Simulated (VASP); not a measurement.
A run of VASP 6.6.1:

File POSCAR:

```
GaN
1.0
    0.0000000000      2.2535006075      2.2535006075
    2.2535006075      0.0000000000      2.2535006075
    2.2535006075      2.2535006075      0.0000000000
Ga N
1 1
Direct
    0.0000000000      0.0000000000      0.0000000000
    0.2500000000      0.2500000000      0.2500000000
```

INCAR.step1

```
SYSTEM = GaN
PREC = Accurate
ENCUT = 520
EDIFF = 1E-5
ISMEAR = -1
SIGMA = 0.05
LREAL = .False.
LASPH = .True.
NELM = 60
ALGO = Normal
ISIF = 2
LWAVE = .True.
NBANDS = 16
GGA = PE
```

The input INCAR.step2:

```
SYSTEM = GaN
PREC = Accurate
ENCUT = 520
EDIFF = 1E-6
ISMEAR = -1
SIGMA = 0.05
LREAL = .False.
LASPH = .True.
NELM = 60
ALGO = Normal
ISIF = 2
LWAVE = .False.
LCHARG = .True.
GGA = B3
LHFCALC = .True.
AEXX = 0.2
AGGAX = 0.72
AGGAC = 0.81
ALDAC = 0.19
PRECFOCK = Normal
LELF = .True.
LVHAR = .True.
NBANDS = 16
ISTART = 1
```

Contents of KPOINTS:

```
regular mesh
0
Gamma
  5 5 5
  0 0 0
```

Potentials or basis: VASP PAW PBE potentials, release 64 (Ga_d, N).

Run with:

```sh
$ cat potpaw_PBE.64/Ga_d/POTCAR potpaw_PBE.64/N/POTCAR > POTCAR
$ cp INCAR.step1 INCAR
$ mpirun -np 1 vasp_std > vasp.out
$ cp INCAR.step2 INCAR
$ mpirun -np 1 vasp_std > vasp.out
```

Hardware: 1 thread of AMD EPYC 7R13 Processor (Zen 3), with other jobs on the host.

Task: Estimate the wall time of this run.

Result: Run time: 6.1 min on 1 thread of AMD EPYC 7R13 Processor (Zen 3), on a shared host, peak memory 0.12 GiB. Counts: k points 10.
